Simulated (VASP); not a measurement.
A run of VASP 6.6.1 is set up as follows.

POSCAR

```
ZrB2
1.0
    3.1700000000      0.0000000000      0.0000000000
   -1.5850000000      2.7453005300      0.0000000000
    0.0000000000      0.0000000000      3.5330000000
Zr B
1 2
Direct
    0.0000000000      0.0000000000      0.0000000000
    0.3333330000      0.6666670000      0.5000000000
    0.6666670000      0.3333330000      0.5000000000
```

INCAR.step1

```
PREC = Accurate
ENCUT = 550
ISMEAR = 0
SIGMA = 0.01
LREAL = False
LASPH = True
NELM = 120
NBANDS = 16
GGA = PE
ALGO = Normal
EDIFF = 1E-5
LWAVE = True
LCHARG = False
GGA_COMPAT = False
```

Contents of INCAR.step2:

```
PREC = Accurate
ENCUT = 550
EDIFF = 1E-6
ISMEAR = 0
SIGMA = 0.01
LREAL = False
LASPH = True
NELM = 120
ALGO = Normal
ISIF = 2
LWAVE = False
LCHARG = False
METAGGA = R2SCAN
LMIXTAU = True
IVDW = 12
VDW_S6 = 1.0
VDW_S8 = 0.78981345
VDW_A1 = 0.49484001
VDW_A2 = 5.73083694
NBANDS = 16
ISTART = 1
GGA_COMPAT = False
```

File KPOINTS:

```
Automatic mesh
0
Gamma
  8 8 7
```

Potentials or basis: VASP PAW PBE potentials, release 64 (Zr_sv, B).

Launch:

```bash
$ cat potpaw_PBE.64/Zr_sv/POTCAR potpaw_PBE.64/B/POTCAR > POTCAR
$ cp INCAR.step1 INCAR
$ mpirun -np 1 vasp_std > vasp.out
$ cp INCAR.step2 INCAR
$ mpirun -np 1 vasp_std > vasp.out
```

Predict the band gap on the k mesh.

zero (bands 9 and 10 overlap by 0.32 eV).

What does it give for the pressure?

-2.1 GPa.

Stress tensor (GPa, compression positive):
```
-2.63  0.00  0.00
 0.00 -2.63  0.00
 0.00  0.00 -1.01
```

Caveat: the PAW data sets were made with another functional, which shifts forces and pressure a little.

The r2SCAN+D3(BJ) single point behind this (3 atoms in its input) took 60 s of wall time on one MPI rank of Intel Xeon 8481C. The host was shared with other jobs.
